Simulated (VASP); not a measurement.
Input of a VASP 6.6.1 run:

Contents of INCAR:

```
SYSTEM = InSb
PREC = Accurate
ENCUT = 400
EDIFF = 1E-6
ISMEAR = 0
SIGMA = 0.05
LREAL = .FALSE.
LASPH = .TRUE.
NELM = 120
ALGO = Normal
ISIF = 2
LWAVE = .FALSE.
LCHARG = .FALSE.
LDIPOL = .TRUE.
IDIPOL = 3
DIPOL = 0.5 0.5 0.387
GGA = PE
IVDW = 12
NBANDS = 26
GGA_COMPAT = .FALSE.
NELMDL = -8
```

File KPOINTS:

```
regular mesh
0
G
  6 6 1
  0 0 0
```

Contents of POSCAR:

```
InSb
1.0
    4.6453220799      0.0000000000      0.0000000000
   -2.3226610400      4.0229669299      0.0000000000
    0.0000000000      0.0000000000     19.0491156800
In Sb
2 2
Direct
    0.3333333333      0.6666666667      0.2768925303
    0.2222222222      1.4444444444      0.5380362980
    0.6666666667      0.3333333333      0.2362314385
    0.5555555556      1.1111111111      0.4973752062
```

Potentials or basis: VASP PAW PBE potentials, release 64 (In_d, Sb).

Command:

```sh
$ cat potpaw_PBE.64/In_d/POTCAR potpaw_PBE.64/Sb/POTCAR > POTCAR
$ mpirun -np 1 vasp_std > vasp.out
```

Q: Estimate the largest force.

A: 0.147 eV/Å.

Q: Predict the dispersion energy per atom.

A: -0.184 eV.

Q: Estimate the band gap on the k mesh.

A: 0.14 eV.

Forces on the atoms (eV/Å):
```
In   0.000  0.007  0.119
In   0.000  0.024  0.013
Sb   0.000  0.039 -0.004
Sb   0.000 -0.070 -0.129
```

Caveat: the cell differs from its parent crystal (layers slid over each other); semilocal functionals underestimate gaps, and a narrow one can read as zero; spin-orbit coupling is left out, which moves the levels of the heavy elements.

Time and hardware: the PBE+D3(BJ) single point behind this (4 atoms in its input) took 1.8 min of wall time on one MPI rank of Intel Xeon (Emerald Rapids). The host was shared, so the time is rough.
